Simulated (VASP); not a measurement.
Set up this calculation in VASP 6.6.1, as the native input.

```
Task                   : single point
Functional             : PBEsol
Potentials or basis    : VASP PAW PBE potentials, release 64 (W_sv, S)
Cutoff                 : 520 eV
k mesh                 : 12 × 12 × 2
Occupations            : gaussian, width 0.05 eV
Spin                   : no spin polarisation
Dipole correction      : no
Further INCAR settings : ALGO = Normal; EDIFF = 1e-06; NBANDS = 20
```

The structure of WS2 lies in POSCAR:

```
WS2
1.0
    3.1457762248      0.0000000000      0.0000000000
   -1.5728881124      2.7243221253      0.0000000000
    0.0000000000      0.0000000000     16.9534210846
W S
1 2
Direct
    0.3350032307      0.6814072064      0.0030866657
    0.6782838066      0.3314673989      0.9045743392
    0.6533796294      0.3204587281      0.0923389951
```

This cell differs from its parent crystal: atoms moved at random.

The input as run:

INCAR

```
PREC = Accurate ; ENCUT = 520
EDIFF = 1E-6 ; ISMEAR = 0
SIGMA = 0.05 ; LREAL = F
LASPH = T ; NELM = 80
ALGO = Normal ; ISIF = 2
LWAVE = F ; LCHARG = F
GGA = PS ; NBANDS = 20
```

KPOINTS

```
regular mesh
0
Gamma
  12 12 2
```

Potentials or basis: VASP PAW PBE potentials, release 64 (W_sv, S).

Run with:

```console
$ cat potpaw_PBE.64/W_sv/POTCAR potpaw_PBE.64/S/POTCAR > POTCAR
$ mpirun -np 1 vasp_std > vasp.out
```

It gave:

The largest force is 2.884 eV/Å. The band gap on the k mesh is 1.79 eV (least direct gap 2.00 eV).

Caveat: the cell differs from its parent crystal (atoms moved at random); there is no dipole correction, which matters where the two faces differ; the PAW data sets were made with another functional, which shifts forces and pressure a little; spin-orbit coupling is left out, which moves the levels of the heavy elements.

Run time: 7.5 min on 1 thread of Intel Xeon 8481C, with other jobs on the host, peak memory 0.53 GiB.
